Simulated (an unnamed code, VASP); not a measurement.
## Two plane-wave programs on Sr

The input INCAR:

```
PREC = Accurate
ENCUT = 500
EDIFF = 1E-6
ISMEAR = 0
SIGMA = 0.6
LREAL = False
LASPH = True
NELM = 120
ALGO = Normal
ISIF = 2
LWAVE = False
LCHARG = False
GGA = CA
NBANDS = 11
GGA_COMPAT = False
```

The input KPOINTS:

```
Automatic mesh
0
Gamma
  9 9 9
```

File POSCAR:

```
Sr
1.0
    0.0000000000      2.9028949114      2.9028949114
    2.9028949114      0.0000000000      2.9028949114
    2.9028949114      2.9028949114      0.0000000000
Sr
1
Direct
    0.0000000000      0.0000000000      0.0000000000
```

Input for the unnamed code:

```yaml
crystal:
  lattice:
    - [0.0, 2.9028949114, 2.9028949114]
    - [2.9028949114, 0.0, 2.9028949114]
    - [2.9028949114, 2.9028949114, 0.0]
  atoms:
    - { symbol: Sr, position: [0.0, 0.0, 0.0] }
hamiltonian:
  xc: lda
  pseudopotentials:
    kind: paw
    paw:
      Sr: "pseudopotentials/Sr.paw"
basis:
  ecutwfc: 420
  fft_grid_basis: typed
kpoints:
  mp_grid: { grid: [9, 9, 9], shift: [0, 0, 0] }
magnetization:
  spin_polarized: false
scf:
  occupations: { method: gaussian, width: 0.6 }
  lower_state_search: "off"
output:
  stress: true
```

Alike in both runs: task single point; functional LDA; k mesh 9 × 9 × 9; occupations gaussian, width 0.6 eV; no spin polarisation.

```csv
,VASP,unnamed code
version,VASP 6.6.1,unnamed code
potentials or method,"VASP PAW LDA potentials, release 64 (Sr_sv), cutoff 500 eV","plane waves (420 eV) with PAW, scalar-relativistic"
valence electrons in the cell,10,10
```

|  | VASP | unnamed code | unnamed code less VASP |
| --- | --- | --- | --- |
| pressure (GPa) | 0.1 | 0.1 | +0.01 |

LDA's correlation is that of Perdew and Zunger in VASP and of Perdew and Wang (1992) in the unnamed code.

Run times:

- unnamed code: 0.65 s of wall time on 2 threads of an Arm Neoverse V1, started by `dft run input.yaml --threads 2 --pin off --max-ram 5120MiB --backend cpu --events-out ev --progress --plain --runs-dir out`.

Each run was timed once on a shared host, so it is rough. A time includes anything else that the run computed. The unnamed code was a development build. These times show the scale of the cost.
